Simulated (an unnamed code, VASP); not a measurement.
# One calculation of Ca4AlO, two programs

```
CELL_PARAMETERS angstrom
5.78363 0.00000 0.00000
-2.89181 5.00877 0.00000
0.00000 0.00000 4.39302
ATOMIC_POSITIONS crystal
Ca 0.33333 0.66667 0.00000
Ca 0.16764 0.33528 0.50000
Ca 0.66472 0.83236 0.50000
Ca 0.16764 0.83236 0.50000
Al 0.66667 0.33333 0.00000
O 0.00000 0.00000 0.00000
```

Change from the starting cell: species swapped into the NdAlCu4 type (P-6m2, No. 187).

Alike in both runs: task relaxation of cell and atoms; functional PBE; k mesh 3 × 3 × 4; occupations gaussian, width 0.1 eV; no spin polarisation.

|  | VASP | unnamed code |
| --- | --- | --- |
| version | VASP 6.6.1 | unnamed code |
| potentials or method | VASP PAW PBE potentials, release 64 (Ca_sv, Al, O), cutoff 600 eV | scalar-relativistic, plane waves, PAW |
| valence electrons in the cell | 49 | 49 |

The unnamed code gave:

| Item | Value |
| --- | --- |
| gap on the k mesh at the Fermi level, each at its own relaxed structure (eV) | none |
| relaxed volume (Å³/atom) | 35.98 |
| relaxed cell length with the largest relative difference (Å) | 8.672 |

Q: Estimate VASP's values.

A: gap on the k mesh at the Fermi level, each at its own relaxed structure (eV): none; relaxed volume (Å³/atom): 31.38; relaxed cell length with the largest relative difference (Å): 7.986.

A gap of «none» marks a metal or a gap that the smearing closes. One of these differences is far larger than is usual between the two programs; its cause wasn't traced.

The k mesh is coarse, so the values compare programs but aren't converged. Noted on VASP's run: the volume moved by over 15 %.

Run times:

|  | VASP | unnamed code |
| --- | --- | --- |
| wall time | not given | 199 s |
| run on | 1 core | 1 thread |
| processor | AMD EPYC 9R45 (Zen 5) | Intel Xeon at 2.5 GHz (Skylake/Cascade Lake) |
| launch command | `mpirun -np 1 vasp_std > vasp.out` | `dft run input.yaml --threads 1 --pin off --max-ram 2560MiB --backend cpu --events-out ev --progress --plain --runs-dir out` |

Each time is that of a single run on a host shared with other jobs, which can slow it. The unnamed code's time covers its whole relaxation, of 22 steps. The unnamed code was a development build. These times show the scale of the cost.
